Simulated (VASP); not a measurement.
# Ge (Fd-3m) in VASP: further runs, part 2 of 2

VASP 6.6.1. Earlier steps stand in the parts before.

## (3) Single point, PBE

The input, INCAR:

```
ALGO     = Normal         # electronic algorithm
EDIFF    = 1E-7           # SCF threshold, eV
ENCUT    = 520            # plane-wave cutoff, eV
GGA      = PE             # functional
ISIF     = 2              # what is computed and relaxed
ISMEAR   = 0              # smearing method
LASPH    = True           # aspherical terms in the spheres
LCHARG   = True           # write CHGCAR
LELF     = True           # ELF
LREAL    = False          # projectors in reciprocal space
LVHAR    = True         
LWAVE    = False          # write WAVECAR
NBANDS   = 21             # bands
NELM     = 80             # most SCF steps
PREC     = Accurate       # precision mode
SIGMA    = 0.1            # smearing width, eV
```

The input, KPOINTS:

```
k-points
0
Gamma
  12 12 12
```

The input, POSCAR:

```
Ge
1.0
    0.0000000000      2.8806361301      2.8806361301
    2.8806361301      0.0000000000      2.8806361301
    2.8806361301      2.8806361301      0.0000000000
Ge
2
Direct
    0.0000000000      0.0000000000      0.0000000000
    0.2500000000      0.2500000000      0.2500000000
```

Potentials or basis: VASP PAW PBE potentials, release 64 (Ge_d).

Started as:

```
$ cat potpaw_PBE.64/Ge_d/POTCAR > POTCAR
$ mpirun -np 1 vasp_std > vasp.out
```

Run time: 84 s. Hardware: 1 thread of Intel Xeon 8259CL, shared host; peak memory 0.2 GiB.

Results (log left out):

- Free energy: -9.0361 eV
- Pressure: -0.1 GPa
- Band gap on the k mesh: zero (filled and empty bands touch)

Levels at points of the mesh, in eV from the Fermi level:
```
           k point  band 10  band 11  band 12  band 13  band 14  band 15  band 16  band 17  band 18  band 19
(0.00, 0.00, 0.00)   -24.50   -12.35    -0.43     0.02     0.02     0.02     2.55     2.55     2.55     6.32
(0.50, 0.00, 0.00)   -24.48   -10.39    -7.34    -1.30    -1.30     0.05     3.74     3.74     7.12    10.25
(0.50, 0.50, 0.00)   -24.46    -8.67    -8.67    -2.87    -2.87     0.84     0.84     9.09     9.09    11.10
```

Caveat: semilocal functionals underestimate gaps, so a narrow gap can read as zero.

## (4) Relaxation of cell and atoms, PBE

This run uses another cell than the first one, of 27.46 Å³/atom.

The input, INCAR:

```
PREC     = Accurate       # precision mode
ENCUT    = 600            # plane-wave cutoff, eV
EDIFF    = 1E-6           # SCF threshold, eV
ISMEAR   = 0              # smearing method
SIGMA    = 0.1            # smearing width, eV
LREAL    = False          # projectors in reciprocal space
LASPH    = True           # aspherical terms in the spheres
NELM     = 80             # most SCF steps
ALGO     = Normal         # electronic algorithm
ISIF     = 3              # what is computed and relaxed
LWAVE    = False          # write WAVECAR
LCHARG   = False          # write CHGCAR
GGA      = PE             # functional
IBRION   = 2              # ionic algorithm
NSW      = 80             # ionic steps
EDIFFG   = -0.01          # ionic threshold
```

The input, KPOINTS:

```
Automatic mesh
0
Gamma
  12 12 12
```

The input, POSCAR:

```
Ge
1.0
    0.0000000000      3.0168028711      3.0168028711
    3.0168028711      0.0000000000      3.0168028711
    3.0168028711      3.0168028711      0.0000000000
Ge
2
Direct
    0.0000000000      0.0000000000      0.0000000000
    0.2500000000      0.2500000000      0.2500000000
```

Potentials or basis: VASP PAW PBE potentials, release 64 (Ge_d).

Started as:

```
$ cat potpaw_PBE.64/Ge_d/POTCAR > POTCAR
$ mpirun -np 1 vasp_std > vasp.out
```

OUTCAR:

```text
PREC = Accurate
   ENCUT = 600
   EDIFF = 1E-6
   ISMEAR = 0
   LREAL = False
   LASPH = True
   NELM = 80
   ISIF = 3
   GGA = PE
   IBRION = 2
   NSW = 80
   EDIFFG = -0.01

 ion  position               nearest neighbor table
   1  0.000  0.000  0.000-   2 2.61   2 2.61   2 2.61   2 2.61
   2  0.250  0.250  0.250-   1 2.61   1 2.61   1 2.61   1 2.61

  LATTYP: Found a face centered cubic cell.
 ALAT       =     6.0336057422

  Lattice vectors:

 A1 = (   0.0000000000,   3.0168028711,   3.0168028711)
 A2 = (   3.0168028711,   0.0000000000,   3.0168028711)
 A3 = (   3.0168028711,   3.0168028711,   0.0000000000)

Analysis of symmetry for initial positions (statically):
=====================================================================
 Subroutine PRICEL returns:
[... 362 lines left out ...]

  energy without entropy =       -9.03712335  energy(sigma->0) =       -9.03734962

 E-fermi :   4.4471     XC(G=0):  -9.6655

 val. band max:        4.3146316746   @ k =   0.0833   0.0000   0.0000
 cond. band min:       4.4687985088   @ k =   0.0000   0.0000   0.0000
 fundamental gap:      0.1541668342
 Fermi energy:         4.4470727218

 k-point     1 :       0.0000    0.0000    0.0000
  band No.  band energies     occupation
      1     -20.2772      2.00000
      2     -20.2772      2.00000
      3     -20.2772      2.00000
      4     -20.2451      2.00000
      5     -20.2451      2.00000
      6     -20.0626      2.00000
[... 481 lines left out ...]
      5     -20.1921      2.00000
      6     -20.1132      2.00000
[... 10 lines left out ...]
     17       9.0999      0.00000
     18      11.7738      0.00000

 [... further k-points ...]

------------------------ aborting loop because EDIFF is reached ----------------------------------------

  FORCE on cell =-STRESS in cart. coord.  units (eV):
  Direction    XX          YY          ZZ          XY          YZ          ZX
  --------------------------------------------------------------------------------------
  -------------------------------------------------------------------------------------
  Total        0.0017629      0.0017629      0.0017629      0.0000000      0.0000000     -0.0000000
  in kB        0.0590305      0.0590305      0.0590305      0.0000000      0.0000000     -0.0000000
  external PRESSURE =       0.0590305 kB  Pullay stress =       0.0000000 kB
[... 17 lines left out ...]
  FREE ENERGIE OF THE ION-ELECTRON SYSTEM (eV)
  ---------------------------------------------------
  free  energy   TOTEN  =        -9.0375758897 eV

  energy  without entropy=       -9.0371233472  energy(sigma->0) =       -9.03734962

 reached required accuracy - stopping structural energy minimisation
```

It took 5.5 min on 1 thread of Intel Xeon 8259CL, shared host; peak memory 0.26 GiB.

What came out:

| Quantity | Value |
| --- | --- |
| Free energy | -9.0376 eV |
| Relaxed volume | 23.92 Å³/atom |
| Relaxed cell | a = 4.075 Å, b = 4.075 Å, c = 4.075 Å, α = 60.00°, β = 60.00°, γ = 60.00° |
| Space group after relaxing (to 0.1 Å) | Fd-3m (No. 227) |
| Energy gained by relaxing | 74.0 meV/atom |
| Ionic steps | 6 |
| Pressure after relaxing | 0.0 GPa |
| Band gap on the k mesh | zero (filled and empty bands touch) |

Step by step:
```csv
step,energy change (eV),largest force (eV/Å),pressure (GPa),volume (Å³)
1,0.0000,0.0000,-5.79,54.91
2,-0.1475,0.0000,0.55,47.40
3,-0.1481,0.0000,0.07,47.81
4,-0.1479,0.0000,-0.40,47.95
5,-0.1480,0.0000,-0.32,47.92
6,-0.1480,0.0000,0.01,47.85
```

Final structure:
```
Ge
1.0
     0.00000    2.88146    2.88146
     2.88146    0.00000    2.88146
     2.88146    2.88146    0.00000
Ge
2
Direct
  0.00000 0.00000 0.00000
  0.25000 0.25000 0.25000
```

Caveat: semilocal functionals underestimate gaps, so a narrow gap can read as zero.

## (5) Single point, PBE

This run uses another cell than the first one, of 27.46 Å³/atom.

The input, INCAR:

```
ALGO = Normal
EDIFF = 1E-6
ENCUT = 500
GGA = PE
GGA_COMPAT = F
ISIF = 2
ISMEAR = 0
LASPH = T
LCHARG = F
LREAL = F
LWAVE = F
NBANDS = 21
NELM = 120
PREC = Accurate
SIGMA = 0.1
```

The input, KPOINTS:

```
k-points
0
Gamma
  6 6 6
```

POSCAR is that of step 4.

Started as:

```
$ cat potpaw_PBE.64/Ge_d/POTCAR > POTCAR
$ mpirun -np 1 vasp_std > vasp.out
```

Run time: 11 s. Hardware: 1 thread of Intel Xeon Platinum 8259CL at 2.50GHz (Skylake/Cascade Lake), shared host; peak memory 0.17 GiB.

Results (log left out):

```
Free energy            : -8.8507 eV
Pressure               : -5.8 GPa
Band gap on the k mesh : zero (bands 14 and 15 overlap by 0.32 eV)
```

Levels at points of the mesh, in eV from the Fermi level:
```
           k point  band 11  band 12  band 13  band 14  band 15  band 16  band 17  band 18
(0.00, 0.00, 0.00)   -11.16    -1.31     0.29     0.29     0.29     2.73     2.73     2.73
(0.50, 0.00, 0.00)    -9.50    -6.59    -0.85    -0.85    -0.03     3.89     3.89     7.22
(0.50, 0.50, 0.00)    -7.97    -7.97    -2.18    -2.18     1.22     1.22     8.28     8.28
```

Caveat: the cell stands under tension; semilocal functionals underestimate gaps, so a narrow gap can read as zero.

## (6) The runs side by side

```csv
task,cell,k mesh,cutoff (eV),gap on the mesh (eV),pressure (GPa)
single point,"a = 4.074 Å, angles 60.0°, 2 atoms",12 × 12 × 12,520,none,-0.1
relaxation of cell and atoms,"relaxed from a = 4.266 Å, angles 60.0°, 2 atoms",12 × 12 × 12,600,none,0.0
single point,"a = 4.266 Å, angles 60.0°, 2 atoms",6 × 6 × 6,500,none,-5.8
```

Alike in all rows: level PBE; potentials or basis VASP PAW PBE potentials, release 64 (Ge_d); no spin polarisation; smearing gaussian 0.1 eV.

Caveats: semilocal functionals underestimate gaps, so a narrow gap can read as zero; the cell stands under tension (at least some runs).

Absolute energies hang on the potentials; compare differences alone.
